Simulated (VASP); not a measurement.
## HfTa2N4: single point with PBE

Crystal: HfTa2N4.

```xyz
7
Lattice="3.0751 0.0000 0.0000 -1.5376 2.6631 0.0000 0.0000 0.0000 11.5659" Properties=species:S:1:pos:R:3 pbc="T T T"
Hf    0.0000    0.0000    5.7830
Ta    0.0000    0.0000    2.7813
Ta    0.0000    0.0000    8.7846
N     1.5376    0.8877    4.4091
N     0.0000    1.7754    7.1568
N     0.0000    1.7754    9.7514
N     1.5376    0.8877    1.8145
```

The cell was generated, and may not be a known phase.

| Item | Value |
| --- | --- |
| Program | VASP 6.6.1 |
| Task | single point |
| Functional | PBE |
| Potentials or basis | VASP PAW PBE potentials, release 64 (Hf_pv, Ta_pv, N) |
| Cutoff | 600 eV |
| k mesh | 5 × 5 × 1 |
| Occupations | gaussian, width 0.15 eV |
| Spin | no spin polarisation |

```json
{"Pressure": "0.4 GPa", "Largest force": "0.157 eV/Å", "Band gap on the k mesh": "zero (bands 26 and 27 overlap by 1.05 eV)"}
```

Forces in eV/Å, atoms in the order of the input:
```
Hf   0.000  0.000  0.000
Ta   0.000  0.000  0.039
Ta   0.000  0.000 -0.039
N    0.000  0.000  0.157
N    0.000  0.000 -0.157
N    0.000  0.000  0.079
N    0.000  0.000 -0.079
```

Stress tensor (GPa, compression positive):
```
 0.65  0.00  0.00
 0.00  0.65  0.00
 0.00  0.00 -0.07
```

Levels at points of the mesh, in eV from the Fermi level:
| k point | band 22 | band 23 | band 24 | band 25 | band 26 | band 27 | band 28 | band 29 | band 30 | band 31 |
| --- | --- | --- | --- | --- | --- | --- | --- | --- | --- | --- |
| (0.00, 0.00, 0.00) | -4.07 | -2.80 | -2.53 | -2.53 | 0.82 | 0.89 | 0.89 | 2.24 | 2.24 | 2.45 |

It took 56 s on 1 thread of Intel Xeon 8481C, with other jobs on the host, peak memory 0.26 GiB.

Caveat: the k points lie up to 0.54 Å⁻¹ apart, too coarse for converged energies and pressures of a metal; spin-orbit coupling is left out, which moves the levels of the heavy elements.
